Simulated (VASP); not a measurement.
Runs of VASP 6.6.1 on ErCl. The structure is that of space group F-43m (No. 216), or close to it. The cells are those of the table. The cell was built from a structure type or drawn by symmetry, and may not be a known phase.

| task | cell | k mesh | gap on the mesh (eV) | pressure (GPa) | relaxed volume (Å³/atom) |
| --- | --- | --- | --- | --- | --- |
| single point | a = 4.344 Å, angles 60.0°, 2 atoms | 16 × 16 × 16 | none | 2.3 | - |
| single point | a = 4.530 Å, angles 60.0°, 2 atoms | 6 × 6 × 6 | none | -1.0 | - |
| single point | a = 4.350 Å, angles 60.0°, 2 atoms | 6 × 6 × 6 | none | 2.2 | - |
| relaxation of cell and atoms | relaxed from a = 4.530 Å, angles 60.0°, 2 atoms | 6 × 6 × 6 | none | 0.0 | (b) |
| relaxation of cell and atoms | relaxed from a = 4.350 Å, angles 60.0°, 2 atoms | 16 × 16 × 16 | none | 0.0 | (a) |

Alike in all rows: level PBE; potentials or basis VASP PAW PBE potentials, release 64 (Er, Cl); no spin polarisation; cutoff (eV) 600; smearing gaussian 0.1 eV.

Question: Estimate the missing entries.

Answer: (a) 31.27; (b) 31.09.

Caveats: spin-orbit coupling is left out, which moves the levels of the heavy elements; an odd number of electrons without spin polarisation forces a metal; a magnetic or distorted state may lie lower; the run has no spin polarisation; semilocal functionals describe open f shells poorly, which spoils levels, moments and volumes.

A k mesh can miss the band edges, and the runs leave out spin-orbit coupling on Er.

A gap of «none» marks levels without a gap at the run's occupations.

Wall time of the runs with 2 atoms in the input: PBE single point (3 runs), 80 s to 12 min each; PBE cell relaxation (2 runs), 8.3 to 46 min each. They ran on one MPI rank of Intel Xeon 8259CL. Launch command: `mpirun -np 1 vasp_std > vasp.out`. The times give a sense of scale, and aren't a controlled comparison. The hosts were shared, so the times are rough.
